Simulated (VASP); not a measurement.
# Be2H3O (P4/mmm) in VASP: a series of runs

Runs on Be2H3O. Level: PBE. Tasks: single point, relaxation of cell and atoms.

All numbers are computed with VASP 6.6.1; they aren't measurements. Logs are shortened: lines on timing, memory, paths and dates and some standing lists are left out, and cuts for length are marked.

## (1) The cell of the first run

Symmetry: P4/mmm, No. 123, tetragonal system. The conventional cell has a = 2.787 Å, b = 2.787 Å, c = 5.665 Å, α = 90.00°, β = 90.00°, γ = 90.00°. Within 1.9 Å of Be (site symmetry 4mm) lie 1 O at 1.41 Å. H (site symmetry 4mm) has 1 H at 1.04 Å within 1.4 Å. Within 1.4 Å of H (site symmetry 4/mmm) lie 2 H at 1.04 Å. O (site symmetry 4/mmm) has 2 Be at 1.41 Å within 1.9 Å.

The cell was generated, and may not be a known phase.

## (2) Single point, PBE

INCAR reads:

```
ALGO = Normal
EDIFF = 1E-6
ENCUT = 600
GGA = PE
GGA_COMPAT = F
ISIF = 2
ISMEAR = 0
LASPH = T
LCHARG = T
LELF = T
LREAL = F
LVHAR = T
LWAVE = F
NBANDS = 16
NELM = 120
PREC = Accurate
SIGMA = 0.2
```

KPOINTS reads:

```
k-points
0
Gamma
  6 6 2
```

POSCAR reads:

```
Be2H3O
1.0
    2.7870810992      0.0000000000      0.0000000000
    0.0000000000      2.7870810992      0.0000000000
    0.0000000000      0.0000000000      5.6651501766
Be H O
2 3 1
Direct
    0.0000000000      0.0000000000      0.2493490878
    0.0000000000      0.0000000000      0.7506509122
    0.5000000000      0.5000000000      0.3168964962
    0.5000000000      0.5000000000      0.5000000000
    0.5000000000      0.5000000000      0.6831035038
    0.0000000000      0.0000000000      0.0000000000
```

Potentials or basis: VASP PAW PBE potentials, release 64 (Be, H, O).

Launch:

```console
$ cat potpaw_PBE.64/Be/POTCAR potpaw_PBE.64/H/POTCAR potpaw_PBE.64/O/POTCAR > POTCAR
$ mpirun -np 1 vasp_std > vasp.out
```

OUTCAR:

```text
EDIFF = 1E-6
   ENCUT = 600
   GGA = PE
   ISIF = 2
   ISMEAR = 0
   LASPH = T
   LREAL = F
   NELM = 120
   PREC = Accurate

 ion  position               nearest neighbor table
   1  0.000  0.000  0.249-   6 1.41
   2  0.000  0.000  0.751-   6 1.41
   3  0.500  0.500  0.317-
   4  0.500  0.500  0.500-
   5  0.500  0.500  0.683-
   6  0.000  0.000  0.000-   1 1.41   2 1.41

  LATTYP: Found a simple tetragonal cell.
 ALAT       =     2.7870810992
 C/A-ratio  =     2.0326463332

  Lattice vectors:

 A1 = (   2.7870810992,   0.0000000000,   0.0000000000)
 A2 = (   0.0000000000,   2.7870810992,   0.0000000000)
 A3 = (   0.0000000000,   0.0000000000,   5.6651501766)

Analysis of symmetry for initial positions (statically):
=====================================================================
 Subroutine PRICEL returns:
 Original cell was already a primitive cell.

 Routine SETGRP: Setting up the symmetry group for a
 simple tetragonal supercell.

 Subroutine GETGRP returns: Found 16 space group operations
 (whereof 16 operations were pure point group operations)
 out of a pool of 16 trial point group operations.

The static configuration has the point symmetry D_4h.

Analysis of symmetry for dynamics (positions and initial velocities):
=====================================================================
 Subroutine PRICEL returns:
 Original cell was already a primitive cell.

 Routine SETGRP: Setting up the symmetry group for a
 simple tetragonal supercell.

 Subroutine GETGRP returns: Found 16 space group operations
 (whereof 16 operations were pure point group operations)
 out of a pool of 16 trial point group operations.

The dynamic configuration has the point symmetry D_4h.

 Subroutine INISYM returns: Found 16 space group operations
 (whereof 16 operations are pure point group operations),
 and found     1 'primitive' translations

----------------------------------------------------------------------------------------

                                     Primitive cell

  volume of cell :      44.0059

  direct lattice vectors                    reciprocal lattice vectors
     2.787081099  0.000000000  0.000000000     0.358798314  0.000000000  0.000000000
     0.000000000  2.787081099  0.000000000     0.000000000  0.358798314  0.000000000
     0.000000000  0.000000000  5.665150177     0.000000000  0.000000000  0.176517827

  length of vectors
     2.787081099  2.787081099  5.665150177     0.358798314  0.358798314  0.176517827

  position of ions in fractional coordinates (direct lattice)
     0.000000000  0.000000000  0.249349088
     0.000000000  0.000000000  0.750650912
     0.500000000  0.500000000  0.316896496
     0.500000000  0.500000000  0.500000000
     0.500000000  0.500000000  0.683103504
     0.000000000  0.000000000  0.000000000

  ion indices of the primitive-cell ions
   primitive index   ion index
                 1           1
                 2           2
                 3           3
                 4           4
                 5           5
                 6           6

----------------------------------------------------------------------------------------

 KPOINTS: k-points

Automatic generation of k-mesh.
 Grid dimensions read from file:
 generate k-points for:    6    6    2

 Generating k-lattice:

  Cartesian coordinates                     Fractional coordinates (reciprocal lattice)
     0.059799719  0.000000000  0.000000000     0.166666667  0.000000000  0.000000000
     0.000000000  0.059799719  0.000000000     0.000000000  0.166666667  0.000000000
     0.000000000  0.000000000  0.088258914     0.000000000  0.000000000  0.500000000

  Length of vectors
     0.059799719  0.059799719  0.088258914

  Shift w.r.t. Gamma in fractional coordinates (k-lattice)
     0.000000000  0.000000000  0.000000000

 Subroutine IBZKPT returns following result:
 ===========================================

 Found     20 irreducible k-points:

 Following reciprocal coordinates:
            Coordinates               Weight
  0.000000  0.000000  0.000000      1.000000
  0.166667  0.000000  0.000000      4.000000
  0.333333  0.000000  0.000000      4.000000
  0.500000  0.000000  0.000000      2.000000
  0.166667  0.166667  0.000000      4.000000
  0.333333  0.166667  0.000000      8.000000
[... 12 lines left out ...]
  0.500000  0.333333  0.500000      4.000000
  0.500000  0.500000  0.500000      1.000000
   k-points           NKPTS =     20   k-points in BZ     NKDIM =     20   number of bands    NBANDS=     16
   number of dos      NEDOS =    301   number of ions     NIONS =      6
   total plane-waves  NPLWV =  27648
   dimension x,y,z NGX =    24 NGY =   24 NGZ =   48
   dimension x,y,z NGXF=    48 NGYF=   48 NGZF=   96
   ions per type =               2   3   1
   NGX,Y,Z   is equivalent  to a cutoff of  14.32, 14.32, 14.09 a.u.
   NGXF,Y,Z  is equivalent  to a cutoff of  28.63, 28.63, 28.17 a.u.
 SYSTEM =  unknown system
   PREC   = accura    normal or accurate (medium, high low for compatibility)
   ISTART =      0    job   : 0-new  1-cont  2-samecut
   ICHARG =      2    charge: 1-file 2-atom 10-const
   ISPIN  =      1    spin polarized calculation?
   LNONCOLLINEAR =      F non collinear calculations
   LSORBIT =      F    spin-orbit coupling
   LASPH  =      T    aspherical Exc in radial PAW
   ENCUT  =  600.0 eV  44.10 Ry    6.64 a.u.   5.57  5.57 11.31*2*pi/ulx,y,z
   NELM   =    120;   NELMIN=  2; NELMDL= -5     # of ELM steps
   EDIFF  = 0.1E-05   stopping-criterion for ELM
   LREAL  =      F    real-space projection
   EDIFFG = 0.1E-04   stopping-criterion for IOM
   NSW    =      0    number of steps for IOM
   IBRION =     -1    ionic relax: 0-MD 1-quasi-New 2-CG
   NFREE  =      0    steps in history (QN), initial steepest desc. (CG)
   ISIF   =      2    stress and relaxation
   ISYM   =      2    0-nonsym 1-usesym 2-fastsym
   POTIM  = 0.5000    time-step for ionic-motion
   TEBEG  =    0.0;   TEEND  =   0.0 temperature during run
   PSTRESS=    0.0 pullay stress
   NELECT =      13.0000    total number of electrons
   NUPDOWN=      -1.0000    fix difference up-down
   EMIN   =  10.00;   EMAX   =-10.00  energy-range for DOS
   EFERMI =   0.00;   METHOD = LEGACY
   ISMEAR =     0;   SIGMA  =   0.20  broadening in eV -4-tet -1-fermi 0-gaus
   EFERMI_NEDOS =   21; number of points for ismear=-14 and -15
   IALGO  =     38    algorithm
   IMIX   =      4    mixing-type and parameters
     AMIX     =   0.40;   BMIX     =  1.00
     AMIX_MAG =   1.60;   BMIX_MAG =  1.00
  volume/ion in A,a.u.               =       7.33        49.49
  Fermi-wavevector in a.u.,A,eV,Ry     =   1.090316  2.060399 16.174457  1.188789
  Thomas-Fermi vector in A             =   2.226538
   LORBIT       =      0    0 simple, 1 ext, 2 COOP (PROOUT), +10 PAW based schemes
   GGA     = PE    functional components
   LHFCALC =     F    Hartree Fock is set to
   AEXX    =    0.0000 exact exchange contribution
   IVDW    =     0    specifies the selected vdW correction
   LEPSILON=     F    determine dielectric tensor
   LRPA    =     F    only Hartree local field effects (RPA)
 non-spin polarized calculation
 Gauss-broadening in eV      SIGMA  =   0.20
  energy-cutoff  :      600.00
  volume of cell :       44.01
 maximum number of plane-waves:      1502
 NGX is ok and might be reduce to    24

 number of electron      13.0000004 magnetization

 Free energy of the ion-electron system (eV)
  ---------------------------------------------------
  ext. energy  EPLUGINS =         0.00000000
  ---------------------------------------------------
  free energy    TOTEN  =       -23.02659719 eV

  energy without entropy =      -23.00706882  energy(sigma->0) =      -23.01683301

 E-fermi :   2.0082     XC(G=0):  -9.4129

 val. band max:        1.9946752334   @ k =   0.3333   0.1667   0.0000
 cond. band min:       2.2180968438   @ k =   0.5000   0.3333   0.0000
 fundamental gap:      0.2234216104
 Fermi energy:         2.0082117875

 k-point     1 :       0.0000    0.0000    0.0000
  band No.  band energies     occupation
      1     -16.2194      2.00000
      2      -8.5037      2.00000
      3      -5.2558      2.00000
      4      -1.3753      2.00000
      5       0.8527      2.00000
      6       0.8527      2.00000
[... 8 lines left out ...]
     15      15.3108      0.00000
     16      15.8441      0.00000

 k-point     2 :       0.1667    0.0000    0.0000
  band No.  band energies     occupation
      1     -16.0935      2.00000
      2      -8.1745      2.00000
      3      -4.9424      2.00000
      4      -1.3624      2.00000
      5      -0.0918      2.00000
      6       0.9334      2.00000
[... 8 lines left out ...]
     15      16.0741      0.00000
     16      17.4681      0.00000

 k-point     3 :       0.3333    0.0000    0.0000
  band No.  band energies     occupation
      1     -15.8249      2.00000
      2      -7.3793      2.00000
      3      -4.1194      2.00000
      4      -1.5118      2.00000
      5      -1.4102      2.00000
      6       1.0994      2.00000
[... 8 lines left out ...]
     15      17.1262      0.00000
     16      17.5949      0.00000

 k-point     4 :       0.5000    0.0000    0.0000
  band No.  band energies     occupation
      1     -15.6808      2.00000
      2      -6.8775      2.00000
      3      -3.4626      2.00000
      4      -1.8354      2.00000
      5      -1.7674      2.00000
      6      -0.0438      2.00000
[... 8 lines left out ...]
     15      17.2537      0.00000
     16      18.8451      0.00000

 k-point     5 :       0.1667    0.1667    0.0000
  band No.  band energies     occupation
      1     -15.9724      2.00000
      2      -7.8411      2.00000
      3      -4.6419      2.00000
      4      -1.2938      2.00000
      5      -0.0536      2.00000
      6       0.1374      2.00000
[... 8 lines left out ...]
     15      17.0588      0.00000
     16      17.2805      0.00000

 k-point     6 :       0.3333    0.1667    0.0000
  band No.  band energies     occupation
      1     -15.7148      2.00000
      2      -7.0303      2.00000
      3      -3.8802      2.00000
      4      -1.2581      2.00000
      5      -1.2571      2.00000
      6       0.1943      2.00000
[... 8 lines left out ...]
     15      17.7511      0.00000
     16      18.3060      0.00000
[... 191 lines left out ...]
 k-point    17 :       0.5000    0.1667    0.5000
  band No.  band energies     occupation
      1     -15.5768      2.00000
      2      -6.3236      2.00000
      3      -3.3559      2.00000
      4      -3.3238      2.00000
      5       0.3279      2.00000
      6       0.5153      2.00000
[... 8 lines left out ...]
     15      15.7996      0.00000
     16      17.0648      0.00000

 k-point    18 :       0.3333    0.3333    0.5000
  band No.  band energies     occupation
      1     -15.4813      2.00000
      2      -6.1042      2.00000
      3      -3.1311      2.00000
      4      -2.3983      2.00000
      5      -1.0403      2.00000
      6       1.0303      2.00000
[... 8 lines left out ...]
     15      14.4160      0.00000
     16      17.0482      0.00000

 k-point    19 :       0.5000    0.3333    0.5000
  band No.  band energies     occupation
      1     -15.3579      2.00000
      2      -5.4621      2.00000
      3      -3.0573      2.00000
      4      -2.3338      2.00000
      5      -1.0067      2.00000
      6       1.0074      2.00000
[... 8 lines left out ...]
     15      14.3330      0.00000
     16      15.3577      0.00000

 k-point    20 :       0.5000    0.5000    0.5000
  band No.  band energies     occupation
      1     -15.2421      2.00000
      2      -4.8929      2.00000
      3      -2.8955      2.00000
      4      -1.5785      2.00000
      5      -1.5785      2.00000
      6       0.7867      2.00000
[... 8 lines left out ...]
     15      13.4427      0.00000
     16      13.8617      0.00000

------------------------ aborting loop because EDIFF is reached ----------------------------------------

  FORCE on cell =-STRESS in cart. coord.  units (eV):
  Direction    XX          YY          ZZ          XY          YZ          ZX
  --------------------------------------------------------------------------------------
  -------------------------------------------------------------------------------------
  Total        0.1550108      0.1550108     -0.0589420      0.0000000      0.0000000      0.0000000
  in kB        5.6436736      5.6436736     -2.1459767      0.0000000      0.0000000      0.0000000
  external PRESSURE =       3.0471235 kB  Pullay stress =       0.0000000 kB

 VOLUME and BASIS-vectors are now :
 -----------------------------------------------------------------------------
  energy-cutoff  :      600.00
  volume of cell :       44.01
      direct lattice vectors                 reciprocal lattice vectors
     2.787081099  0.000000000  0.000000000     0.358798314  0.000000000  0.000000000
     0.000000000  2.787081099  0.000000000     0.000000000  0.358798314  0.000000000
     0.000000000  0.000000000  5.665150177     0.000000000  0.000000000  0.176517827

 POSITION                                       TOTAL-FORCE (eV/Angst)
 -----------------------------------------------------------------------------------
      0.00000      0.00000      1.41260        -0.000000      0.000000     -0.019268
      0.00000      0.00000      4.25255         0.000000     -0.000000      0.019268
      1.39354      1.39354      1.79527         0.000000     -0.000000     -0.021450
      1.39354      1.39354      2.83258         0.000000     -0.000000     -0.000000
      1.39354      1.39354      3.86988         0.000000      0.000000      0.021450
      0.00000      0.00000      0.00000         0.000000     -0.000000     -0.000000
 -----------------------------------------------------------------------------------
    total drift:                                0.000000     -0.000000      0.000000

  FREE ENERGIE OF THE ION-ELECTRON SYSTEM (eV)
  ---------------------------------------------------
  free  energy   TOTEN  =       -23.0265971884 eV

  energy  without entropy=      -23.0070688219  energy(sigma->0) =      -23.01683301
```

Run time: 18 s. Hardware: 1 thread of Intel Xeon (Emerald Rapids), shared host; peak memory 0.17 GiB.

Results:

```
Free energy            : -23.0266 eV
Pressure               : 0.3 GPa
Largest force          : 0.021 eV/Å
Band gap on the k mesh : zero (an odd number of electrons rules out a gap without spin polarisation)
```

Forces in eV/Å, atoms in the order of the input:
```
Be   0.000  0.000 -0.019
Be   0.000  0.000  0.019
H    0.000  0.000 -0.021
H    0.000  0.000  0.000
H    0.000  0.000  0.021
O    0.000  0.000  0.000
```

Stress tensor (GPa, compression positive):
```
 0.56  0.00  0.00
 0.00  0.56  0.00
 0.00  0.00 -0.21
```

Levels at points of the mesh, in eV from the Fermi level:
```csv
k point,band 3,band 4,band 5,band 6,band 7,band 8,band 9,band 10
"(0.00, 0.00, 0.00)",-7.26,-3.38,-1.16,-1.16,2.80,4.49,8.97,8.97
"(0.50, 0.00, 0.00)",-5.47,-3.84,-3.78,-2.05,-0.82,3.31,5.70,9.63
"(0.50, 0.50, 0.00)",-4.90,-3.70,-3.70,-1.00,2.36,2.36,2.37,2.83
"(0.00, 0.00, 0.50)",-5.80,-5.24,-1.14,-1.14,4.14,5.19,7.84,7.84
"(0.50, 0.00, 0.50)",-5.71,-5.50,-1.87,-1.10,-0.82,2.72,3.47,10.26
"(0.50, 0.50, 0.50)",-4.90,-3.59,-3.59,-1.22,0.81,0.81,2.37,5.13
```

Caveat: the k points lie up to 0.55 Å⁻¹ apart, too coarse for converged energies and pressures of a metal; an odd number of electrons without spin polarisation forces a metal; a magnetic or distorted state may lie lower.

## (3) Relaxation of cell and atoms, PBE

INCAR reads:

```
SYSTEM = Be2H3O
  PREC = Accurate
  ENCUT = 600
  EDIFF = 1E-7
  ISMEAR = 0
  SIGMA = 0.2
  LREAL = .FALSE.
  LASPH = .TRUE.
  NELM = 120
  ALGO = Normal
  ISIF = 3
  LWAVE = .FALSE.
  LCHARG = .FALSE.
  GGA = PE
  IBRION = 2
  NSW = 36
  EDIFFG = -0.08
  GGA_COMPAT = .FALSE.
  NELMIN = 4
```

KPOINTS reads:

```
regular mesh
0
G
  6 6 2
  0 0 0
```

POSCAR reads:

```
Be2H3O
1.0
    2.4501720600      0.0000000000      0.0000000000
    0.0000000000      2.4501720600      0.0000000000
    0.0000000000      0.0000000000      7.3252995900
Be H O
2 3 1
Direct
    0.0000000000      0.0000000000      0.3342649900
    0.0000000000      0.0000000000      0.6657350100
    0.5000000000      0.5000000000      0.1837450000
    0.5000000000      0.5000000000      0.5000000000
    0.5000000000      0.5000000000      0.8162550000
    0.0000000000      0.0000000000      0.0000000000
```

Potentials or basis: VASP PAW PBE potentials, release 64 (Be, H, O).

Launch:

```console
$ cat potpaw_PBE.64/Be/POTCAR potpaw_PBE.64/H/POTCAR potpaw_PBE.64/O/POTCAR > POTCAR
$ mpirun -np 1 vasp_std > vasp.out
```

Wall time 3.5 min (1 thread of Intel Xeon 8481C, shared host); peak memory 0.17 GiB.

It converged, with:

| Property | Result |
| --- | --- |
| Free energy | -23.0212 eV |
| Relaxed volume | 7.29 Å³/atom |
| Relaxed cell | a = 2.783 Å, b = 2.783 Å, c = 5.650 Å, α = 90.00°, β = 90.00°, γ = 90.00° |
| Space group after relaxing (to 0.1 Å) | P4/mmm (No. 123) |
| Pressure after relaxing | 0.6 GPa |
| Largest force after relaxing | 0.038 eV/Å |
| Band gap on the k mesh | zero (an odd number of electrons rules out a gap without spin polarisation) |

Forces in eV/Å, atoms in the order of the input:
```
Be   0.000  0.000  0.038
Be   0.000  0.000 -0.038
H    0.000  0.000  0.003
H    0.000  0.000  0.000
H    0.000  0.000 -0.003
O    0.000  0.000  0.000
```

Stress tensor (GPa, compression positive):
```
0.57 0.00 0.00
0.00 0.57 0.00
0.00 0.00 0.76
```

Final structure:
```yaml
crystal:
  lattice:
    - [2.78327, 0.00000, 0.00000]
    - [0.00000, 2.78327, 0.00000]
    - [0.00000, 0.00000, 5.65018]
  atoms:
    - { symbol: Be, position: [0.00000, 0.00000, 0.24964] }
    - { symbol: Be, position: [0.00000, 0.00000, 0.75036] }
    - { symbol: H, position: [0.50000, 0.50000, 0.31601] }
    - { symbol: H, position: [0.50000, 0.50000, 0.50000] }
    - { symbol: H, position: [0.50000, 0.50000, 0.68399] }
    - { symbol: O, position: [0.00000, 0.00000, 0.00000] }
```

Levels at points of the mesh, in eV from the Fermi level:
```csv
k point,band 4,band 5,band 6,band 7,band 8,band 9
"(0.00, 0.00, 0.00)",-3.37,-1.16,-1.16,2.83,4.51,8.99
"(0.50, 0.00, 0.00)",-3.86,-3.78,-2.06,-0.82,3.35,5.74
"(0.50, 0.50, 0.00)",-3.71,-3.71,-1.00,2.36,2.36,2.37
"(0.00, 0.00, 0.50)",-5.24,-1.14,-1.14,4.20,5.17,7.85
"(0.50, 0.00, 0.50)",-5.51,-1.88,-1.09,-0.82,2.76,3.49
"(0.50, 0.50, 0.50)",-3.60,-3.60,-1.23,0.80,0.80,2.37
```

Caveat: the k points lie up to 0.56 Å⁻¹ apart in the final cell, too coarse for converged energies and pressures of a metal; a cell axis changed by over 15 % at a fixed basis, so the end point is rough; an odd number of electrons without spin polarisation forces a metal; a magnetic or distorted state may lie lower; the relaxation stopped at a loose force limit of 0.08 eV/Å, so its end isn't a converged minimum.

The gap in the log of VASP goes by the Fermi energy; the results here count the filled bands.